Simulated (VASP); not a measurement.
# Si16HC16 (a cell with a defect) in VASP: further runs

Si16HC16 (a cell with a defect) is run at these levels: PBE; tasks: single point, relaxation of the atoms.

Program: VASP 6.6.1. These are calculated values, not measurements. Logs are shortened: lines on timing, memory, paths and dates and some standing lists are left out, and cuts for length are marked.

## 1. The cell of the first run

The cell holds a defect, 33 atoms: a = 6.188 Å, b = 6.188 Å, c = 10.129 Å, α = 90.00°, β = 90.00°, γ = 120.00°.

## 2. Single point, PBE

INCAR

```
SYSTEM = Si16HC16
PREC = Accurate
ENCUT = 520
EDIFF = 1E-6
ISMEAR = -1
SIGMA = 0.01
LREAL = Auto
LASPH = .TRUE.
NELM = 120
ALGO = Normal
ISIF = 2
LWAVE = .FALSE.
LCHARG = .FALSE.
GGA = PE
NBANDS = 86
NELECT = 130.0
GGA_COMPAT = .FALSE.
```

KPOINTS

```
Automatic mesh
0
G
  1 1 1
  0 0 0
```

POSCAR

```
Si16HC16
1.0
    6.1882622200      0.0000000600      0.0000000000
   -3.0941311600      5.3591922600      0.0000000000
    0.0000000000      0.0000000000     10.1293014700
Si C H
16 16 1
Direct
    0.3333119666      0.1666224940      0.9431003735
    0.1661962720      0.3337525327      0.4363936658
    0.0003296589      0.0001580462      0.6886567668
    0.0034088146      0.0016901800      0.1862870807
    0.3449551311      0.6724300612      0.9358071757
    0.1661645545      0.8323864444      0.4363995892
   -0.0000410867      0.4999535135      0.6870499432
   -0.0000457833      0.4999425044      0.1834243956
    0.8274403188      0.1549403175      0.9358037203
    0.6675398055      0.3337338676      0.4363799432
    0.4997771036      0.0001418068      0.6886443276
    0.4982113781      0.0016685294      0.1863000134
    0.8274513856      0.6724864076      0.9357940454
    0.6666336420      0.8332945980      0.4367611146
    0.4997973801      0.4995916997      0.6886357387
    0.4982599850      0.4965188486      0.1863007045
    0.3333155155      0.1666392875      0.7504397043
    0.1660903731      0.3338771784      0.2482887895
    0.0006714344      0.0003244892      0.4983762222
    0.0062789887      0.0031204329      0.0009533728
    0.3321396809      0.6660039064      0.7455594073
    0.1660108447      0.8321326748      0.2482959963
   -0.0000335698      0.4999607907      0.4970263759
   -0.0000644119      0.4999382127     -0.0050762632
    0.8338654530      0.1678051293      0.7455840881
    0.6677789110      0.3338488103      0.2482820763
    0.4995945189      0.0002940686      0.4983473949
    0.4967830641      0.0030573582      0.0009812128
    0.8338763809      0.6660262922      0.7455783622
    0.6666252627      0.8333082195      0.2471033178
    0.4996304305      0.4992500437      0.4983431498
    0.4968231013      0.4936437884      0.0009864451
    0.6666343268      0.8332975835      0.8848649659
```

Potentials or basis: VASP PAW PBE potentials, release 64 (Si, C, H).

Command:

```
cat potpaw_PBE.64/Si/POTCAR potpaw_PBE.64/C/POTCAR potpaw_PBE.64/H/POTCAR > POTCAR
mpirun -np 1 vasp_gam > vasp.out
```

OUTCAR:

```text
SYSTEM = Si16HC16
   PREC = Accurate
   ENCUT = 520
   EDIFF = 1E-6
   ISMEAR = -1
   LREAL = Auto
   LASPH = .TRUE.
   NELM = 120
   ISIF = 2
   GGA = PE
   NELECT = 130.0

 ion  position               nearest neighbor table
   1  0.333  0.167  0.943-  20 1.85  32 1.85  28 1.85  17 1.95  12 3.03   4 3.03  16 3.03   9 3.10
                             5 3.10  13 3.10  13 3.10   5 3.10   9 3.10  11 3.13   3 3.13  15 3.13
   2  0.166  0.334  0.436-  23 1.88  31 1.89  19 1.89  18 1.91  10 3.09   6 3.09  14 3.09  14 3.09
                            16 3.10   4 3.10   7 3.10   6 3.10  10 3.10  15 3.12   3 3.12   8 3.12
   3  0.000  0.000  0.689-  25 1.88  29 1.88  17 1.89  19 1.93  13 3.06   9 3.06  15 3.09  11 3.09
                             7 3.09   7 3.09  11 3.10  15 3.10  14 3.12   6 3.12   2 3.12   1 3.13
   4  0.003  0.002  0.186-  20 1.88  22 1.89  18 1.89  30 1.91   1 3.03  12 3.06  16 3.06   9 3.09
                            13 3.09   8 3.09   8 3.09   2 3.10   6 3.10  14 3.11  16 3.13  12 3.13
   5  0.345  0.672  0.936-  33 1.80  28 1.89  32 1.89  21 1.93  24 1.94  13 2.99   9 2.99  15 3.06
                            11 3.06  16 3.09  12 3.09   1 3.10   1 3.10   8 3.12   7 3.13
   6  0.166  0.832  0.436-  23 1.88  27 1.89  19 1.89  22 1.91  10 3.09   2 3.09  14 3.09  14 3.09
                            12 3.10   4 3.10   7 3.10   2 3.10  10 3.10  11 3.12   3 3.12   8 3.12
   7  1.000  0.500  0.687-  25 1.88  29 1.88  21 1.88  23 1.92  15 3.09   3 3.09  11 3.09  11 3.09
                             3 3.09  15 3.09   6 3.10   2 3.10  10 3.10   5 3.13   9 3.13  13 3.13
   8  1.000  0.500  0.183-  26 1.90  22 1.90  18 1.90  24 1.91   4 3.09  16 3.09  12 3.09  12 3.09
                            16 3.09   4 3.09   5 3.12   9 3.12  13 3.12  10 3.12   2 3.12   6 3.12
   9  0.827  0.155  0.936-  33 1.80  20 1.89  28 1.89  25 1.93  24 1.94  13 2.99   5 2.99   3 3.06
[... 16 lines left out ...]
  18  0.166  0.334  0.248-  16 1.89   4 1.89   8 1.90   2 1.91
  19  0.001  0.000  0.498-   6 1.89   2 1.89  14 1.90   3 1.93
  20  0.006  0.003  0.001-   1 1.85   4 1.88  13 1.89   9 1.89
  21  0.332  0.666  0.746-   7 1.88  15 1.88  11 1.88   5 1.93
  22  0.166  0.832  0.248-   4 1.89  12 1.89   8 1.90   6 1.91
[... 8 lines left out ...]
  31  0.500  0.499  0.498-   2 1.89  10 1.89  14 1.90  15 1.93
  32  0.497  0.494  0.001-   1 1.85  16 1.88  13 1.89   5 1.89
  33  0.667  0.833  0.885-  13 1.80   9 1.80   5 1.80

  LATTYP: Found a hexagonal cell.
 ALAT       =     6.1882622200
 C/A-ratio  =     1.6368571838

  Lattice vectors:

 A1 = (   6.1882622200,   0.0000000600,   0.0000000000)
 A2 = (  -3.0941311600,   5.3591922600,   0.0000000000)
 A3 = (   0.0000000000,   0.0000000000,  10.1293014700)

Analysis of symmetry for initial positions (statically):
=====================================================================
 Subroutine PRICEL returns:
 Original cell was already a primitive cell.

 Routine SETGRP: Setting up the symmetry group for a
 hexagonal supercell.

 Subroutine GETGRP returns: Found  1 space group operations
 (whereof  1 operations were pure point group operations)
 out of a pool of 24 trial point group operations.

The static configuration has the point symmetry C_1 .

Analysis of symmetry for dynamics (positions and initial velocities):
=====================================================================
 Subroutine PRICEL returns:
 Original cell was already a primitive cell.

 Routine SETGRP: Setting up the symmetry group for a
 hexagonal supercell.

 Subroutine GETGRP returns: Found  1 space group operations
 (whereof  1 operations were pure point group operations)
 out of a pool of 24 trial point group operations.

The dynamic configuration has the point symmetry C_1 .

 Subroutine INISYM returns: Found  1 space group operations
 (whereof  1 operations are pure point group operations),
 and found     1 'primitive' translations

----------------------------------------------------------------------------------------

                                     Primitive cell

  volume of cell :     335.9290

  direct lattice vectors                    reciprocal lattice vectors
     6.188262220  0.000000060  0.000000000     0.161596254  0.093297643  0.000000000
    -3.094131160  5.359192260  0.000000000    -0.000000002  0.186595283  0.000000000
     0.000000000  0.000000000 10.129301470     0.000000000  0.000000000  0.098723491

  length of vectors
     6.188262220  6.188262221 10.129301470     0.186595283  0.186595283  0.098723491

  position of ions in fractional coordinates (direct lattice)
     0.333311967  0.166622494  0.943100374
     0.166196272  0.333752533  0.436393666
     0.000329659  0.000158046  0.688656767
     0.003408815  0.001690180  0.186287081
     0.344955131  0.672430061  0.935807176
     0.166164554  0.832386444  0.436399589
[... 25 lines left out ...]
     0.496823101  0.493643788  0.000986445
     0.666634327  0.833297583  0.884864966

  ion indices of the primitive-cell ions
   primitive index   ion index
                 1           1
                 2           2
                 3           3
                 4           4
                 5           5
                 6           6
[... 25 lines left out ...]
                32          32
                33          33

----------------------------------------------------------------------------------------

 KPOINTS: Automatic mesh

Automatic generation of k-mesh.
 Grid dimensions read from file:
 generate k-points for:    1    1    1

 Generating k-lattice:

  Cartesian coordinates                     Fractional coordinates (reciprocal lattice)
     0.161596254  0.093297643  0.000000000     1.000000000  0.000000000  0.000000000
    -0.000000002  0.186595283  0.000000000     0.000000000  1.000000000  0.000000000
     0.000000000  0.000000000  0.098723491     0.000000000  0.000000000  1.000000000

  Length of vectors
     0.186595283  0.186595283  0.098723491

  Shift w.r.t. Gamma in fractional coordinates (k-lattice)
     0.000000000  0.000000000  0.000000000

 Subroutine IBZKPT returns following result:
 ===========================================

 Found      1 irreducible k-points:

 Following reciprocal coordinates:
            Coordinates               Weight
  0.000000  0.000000  0.000000      1.000000
   k-points           NKPTS =      1   k-points in BZ     NKDIM =      1   number of bands    NBANDS=     86
   number of dos      NEDOS =    301   number of ions     NIONS =     33
   total plane-waves  NPLWV = 184320
   dimension x,y,z NGX =    48 NGY =   48 NGZ =   80
   dimension x,y,z NGXF=    96 NGYF=   96 NGZF=  160
   ions per type =              16  16   1
   NGX,Y,Z   is equivalent  to a cutoff of  12.90, 12.90, 13.13 a.u.
   NGXF,Y,Z  is equivalent  to a cutoff of  25.79, 25.79, 26.26 a.u.
 SYSTEM =  Si16HC16
   PREC   = accura    normal or accurate (medium, high low for compatibility)
   ISTART =      0    job   : 0-new  1-cont  2-samecut
   ICHARG =      2    charge: 1-file 2-atom 10-const
   ISPIN  =      1    spin polarized calculation?
   LNONCOLLINEAR =      F non collinear calculations
   LSORBIT =      F    spin-orbit coupling
   LASPH  =      T    aspherical Exc in radial PAW
   ENCUT  =  520.0 eV  38.22 Ry    6.18 a.u.  11.51 11.51 18.83*2*pi/ulx,y,z
   NELM   =    120;   NELMIN=  2; NELMDL= -5     # of ELM steps
   EDIFF  = 0.1E-05   stopping-criterion for ELM
   LREAL  =      T    real-space projection
   EDIFFG = 0.1E-04   stopping-criterion for IOM
   NSW    =      0    number of steps for IOM
   IBRION =     -1    ionic relax: 0-MD 1-quasi-New 2-CG
   NFREE  =      0    steps in history (QN), initial steepest desc. (CG)
   ISIF   =      2    stress and relaxation
   ISYM   =      2    0-nonsym 1-usesym 2-fastsym
   POTIM  = 0.5000    time-step for ionic-motion
   TEBEG  =    0.0;   TEEND  =   0.0 temperature during run
   PSTRESS=    0.0 pullay stress
   NELECT =     130.0000    total number of electrons
   NUPDOWN=      -1.0000    fix difference up-down
   EMIN   =  10.00;   EMAX   =-10.00  energy-range for DOS
   EFERMI =   0.00;   METHOD = LEGACY
   ISMEAR =    -1;   SIGMA  =   0.01  broadening in eV -4-tet -1-fermi 0-gaus
   EFERMI_NEDOS =   21; number of points for ismear=-14 and -15
   IALGO  =     38    algorithm
   IMIX   =      4    mixing-type and parameters
     AMIX     =   0.40;   BMIX     =  1.00
     AMIX_MAG =   1.60;   BMIX_MAG =  1.00
  volume/ion in A,a.u.               =      10.18        68.70
  Fermi-wavevector in a.u.,A,eV,Ry     =   1.192999  2.254441 19.364448  1.423247
  Thomas-Fermi vector in A             =   2.329024
   LORBIT       =      0    0 simple, 1 ext, 2 COOP (PROOUT), +10 PAW based schemes
   GGA     = PE    functional components
   LHFCALC =     F    Hartree Fock is set to
   AEXX    =    0.0000 exact exchange contribution
   IVDW    =     0    specifies the selected vdW correction
   LEPSILON=     F    determine dielectric tensor
   LRPA    =     F    only Hartree local field effects (RPA)
 non-spin polarized calculation
  energy-cutoff  :      520.00
  volume of cell :      335.93
 maximum number of plane-waves:      4519
 NGX is ok and might be reduce to    48

 number of electron     130.0000003 magnetization

 Free energy of the ion-electron system (eV)
  ---------------------------------------------------
  ext. energy  EPLUGINS =         0.00000000
  ---------------------------------------------------
  free energy    TOTEN  =      -213.85441974 eV

  energy without entropy =     -213.85441974  energy(sigma->0) =     -213.85441974

 E-fermi :   8.6056     XC(G=0): -11.2939

 val. band max:        8.3481798305   @ k =   0.0000   0.0000   0.0000
 cond. band min:      10.2038121493   @ k =   0.0000   0.0000   0.0000
 fundamental gap:      1.8556323188
 Fermi energy:         8.6056427741

 k-point     1 :       0.0000    0.0000    0.0000
  band No.  band energies     occupation
      1      -7.2770      2.00000
      2      -6.1177      2.00000
      3      -6.0378      2.00000
      4      -3.8584      2.00000
      5      -3.8582      2.00000
      6      -3.7857      2.00000
[... 69 lines left out ...]
     76      12.7320      0.00000
     77      13.0352      0.00000
 [bands above 77 left out]

------------------------ aborting loop because EDIFF is reached ----------------------------------------

  FORCE on cell =-STRESS in cart. coord.  units (eV):
  Direction    XX          YY          ZZ          XY          YZ          ZX
  --------------------------------------------------------------------------------------
  -------------------------------------------------------------------------------------
  Total       32.5156751     32.5126563     -0.9979565      0.0013319      0.0023339     -0.0014762
  in kB      155.0800074    155.0656093     -4.7596461      0.0063522      0.0111313     -0.0070406
  external PRESSURE =     101.7953235 kB  Pullay stress =       0.0000000 kB

 VOLUME and BASIS-vectors are now :
 -----------------------------------------------------------------------------
  energy-cutoff  :      520.00
  volume of cell :      335.93
      direct lattice vectors                 reciprocal lattice vectors
     6.188262220  0.000000060  0.000000000     0.161596254  0.093297643  0.000000000
    -3.094131160  5.359192260  0.000000000    -0.000000002  0.186595283  0.000000000
     0.000000000  0.000000000 10.129301470     0.000000000  0.000000000  0.098723491

 POSITION                                       TOTAL-FORCE (eV/Angst)
 -----------------------------------------------------------------------------------
      1.54707      0.89296      9.55295         0.000033     -0.000267     -0.000321
     -0.00421      1.78864      4.42036         0.002701     -0.002385      0.001549
      0.00155      0.00085      6.97561        -0.002251     -0.002948     -0.001203
      0.01587      0.00906      1.88696        -0.001690     -0.000606      0.000736
      0.05409      3.60368      9.47907         0.002818      0.000721     -0.003155
     -1.54724      4.46092      4.42042        -0.000172      0.004057      0.001139
[... 25 lines left out ...]
      1.54707      2.64553      0.00999        -0.001125      0.010503     -0.015520
      1.54698      4.46580      8.96306        -0.000240     -0.000762     -0.003195
 -----------------------------------------------------------------------------------
    total drift:                                0.002097      0.001107      0.088076

  FREE ENERGIE OF THE ION-ELECTRON SYSTEM (eV)
  ---------------------------------------------------
  free  energy   TOTEN  =      -213.8544197381 eV

  energy  without entropy=     -213.8544197381  energy(sigma->0) =     -213.85441974
```

It took 89 s on 1 thread of Intel Xeon (Emerald Rapids), shared host; peak memory 0.4 GiB.

Results:

```yaml
Free_energy: -213.8544 eV
Largest_force: 0.019 eV/Å
```

Forces in eV/Å, atoms in the order of the input:
```
Si   0.000  0.000  0.000
Si   0.003 -0.002  0.002
Si  -0.002 -0.003 -0.001
Si  -0.002 -0.001  0.001
Si   0.003  0.001 -0.003
Si   0.000  0.004  0.001
Si   0.001  0.000 -0.007
Si   0.001  0.001  0.005
Si   0.000 -0.003 -0.001
Si  -0.003 -0.002  0.003
Si   0.003 -0.003 -0.002
Si   0.002 -0.001  0.001
Si  -0.001 -0.001 -0.001
Si   0.000  0.000 -0.001
Si   0.000  0.002 -0.001
Si   0.000  0.002  0.000
C   -0.001 -0.002  0.001
C    0.006 -0.005  0.001
C   -0.009 -0.005  0.000
C   -0.009 -0.005 -0.012
C   -0.001  0.006  0.014
C    0.001  0.008  0.001
C    0.000 -0.001  0.005
C    0.001  0.002 -0.001
C    0.002 -0.004  0.011
C   -0.008 -0.005  0.002
C    0.010 -0.003  0.003
C    0.008 -0.003 -0.015
C   -0.002  0.006  0.011
C    0.001 -0.001  0.001
C    0.000  0.011  0.002
C   -0.001  0.011 -0.016
H    0.000 -0.001 -0.003
```

Caveat: the k points lie up to 1.17 Å⁻¹ apart, too coarse for converged energies, forces and pressures; the cell carries a net charge on a neutralising background, which shifts energy and pressure; the cell is charged against a uniform background, so pressure and absolute levels hang on convention.

## 3. Single point, PBE

INCAR

```
PREC = Accurate
ENCUT = 520
EDIFF = 1E-6
ISMEAR = -1
SIGMA = 0.01
LREAL = Auto
LASPH = True
NELM = 120
ALGO = Normal
ISIF = 2
LWAVE = False
LCHARG = False
GGA = PE
NELECT = 130.0
NBANDS = 86
GGA_COMPAT = False
```

KPOINTS

```
Automatic mesh
0
Gamma
  1 1 1
```

POSCAR

```
Si16HC16
1.0
    6.1882622200      0.0000000600      0.0000000000
   -3.0941311600      5.3591922600      0.0000000000
    0.0000000000      0.0000000000     10.1293014700
Si C H
16 16 1
Direct
    0.3274436871      0.1724556492      0.9357802241
    0.1666249146      0.3332882836      0.4367545988
   -0.0002329682     -0.0004261836      0.6886363310
   -0.0017511860     -0.0034732846      0.1863026790
    0.3274401071      0.6549151085      0.9357766701
    0.1675336956      0.8337424323      0.4363975160
   -0.0002328600      0.5001326450      0.6886375157
   -0.0017480554      0.5016767210      0.1863015930
    0.8450017629      0.1724679587      0.9357753867
    0.6661754725      0.3323881424      0.4363971211
    0.4999537182     -0.0000537450      0.6870539909
    0.4999684471     -0.0000401236      0.1834007020
    0.8332895439      0.6666136941      0.9431096535
    0.6661732993      0.8337355227      0.4363981083
    0.5003194969      0.5001272281      0.6886425506
    0.5033859267      0.5016671990      0.1863025803
    0.3338531951      0.1660321065      0.7455773749
    0.1666255060      0.3332910826      0.2471346131
   -0.0003879324     -0.0007445152      0.4983346596
   -0.0031845177     -0.0063399479      0.0009606783
    0.3338579739      0.6677582752      0.7455758941
    0.1678097425      0.8338853643      0.2482756592
   -0.0003880211      0.5003071116      0.4983368315
   -0.0031851233      0.5030916730      0.0009601847
    0.8321407225      0.1660378854      0.7455716490
    0.6660494439      0.3321302677      0.2482756592
    0.4999623546     -0.0000442287      0.4970795879
    0.4999656964     -0.0000498265     -0.0051251313
    0.8332852241      0.6666131343      0.7504674456
    0.6660473295      0.8338717372      0.2482775350
    0.5006555884      0.5003016947      0.4983400894
    0.5062366989      0.5030864427      0.0009575191
    0.1666056042      0.3332726096      0.8849024808
```

Potentials or basis: VASP PAW PBE potentials, release 64 (Si, C, H).

Command:

```
cat potpaw_PBE.64/Si/POTCAR potpaw_PBE.64/C/POTCAR potpaw_PBE.64/H/POTCAR > POTCAR
mpirun -np 1 vasp_gam > vasp.out
```

It used 78 s of CPU time on 1 thread of Intel Xeon 8481C (shared host).

Results (log left out):

```
Free energy   : -213.8544 eV
Largest force : 0.014 eV/Å
```

Forces in eV/Å, atoms in the order of the input:
```
Si   0.000  0.000  0.001
Si   0.000  0.000  0.001
Si   0.000  0.004  0.000
Si   0.000  0.000 -0.003
Si   0.000  0.000  0.001
Si  -0.002 -0.001 -0.001
Si   0.003 -0.002  0.000
Si   0.000  0.000 -0.003
Si   0.000  0.000  0.001
Si   0.000  0.002  0.000
Si   0.000  0.000 -0.003
Si   0.000  0.000  0.003
Si   0.000  0.000  0.000
Si   0.002 -0.001 -0.001
Si  -0.003 -0.002  0.000
Si   0.000  0.000 -0.003
C    0.000  0.002  0.009
C    0.000 -0.001 -0.002
C    0.000  0.009  0.005
C    0.000  0.008 -0.011
C    0.001  0.001  0.009
C   -0.010 -0.006  0.003
C    0.008 -0.004  0.004
C    0.007 -0.005 -0.011
C    0.002  0.001  0.009
C    0.000  0.010  0.004
C    0.000 -0.001 -0.001
C    0.000  0.001  0.001
C    0.000 -0.001 -0.005
C    0.009 -0.006  0.003
C   -0.007 -0.004  0.004
C   -0.008 -0.005 -0.011
H    0.000  0.000 -0.005
```

Levels at points of the mesh, in eV from the Fermi level:
```tsv
k point	band 62	band 63	band 64	band 65	band 66	band 67	band 68	band 69
(0.00, 0.00, 0.00)	-0.87	-0.28	-0.26	-0.26	1.60	1.60	1.67	1.94
```

Caveat: the k points lie up to 1.17 Å⁻¹ apart, too coarse for converged energies, forces and pressures; the cell carries a net charge on a neutralising background, which shifts energy and pressure; the cell is charged against a uniform background, so pressure and absolute levels hang on convention.

(Continued in part 2 of 2.)
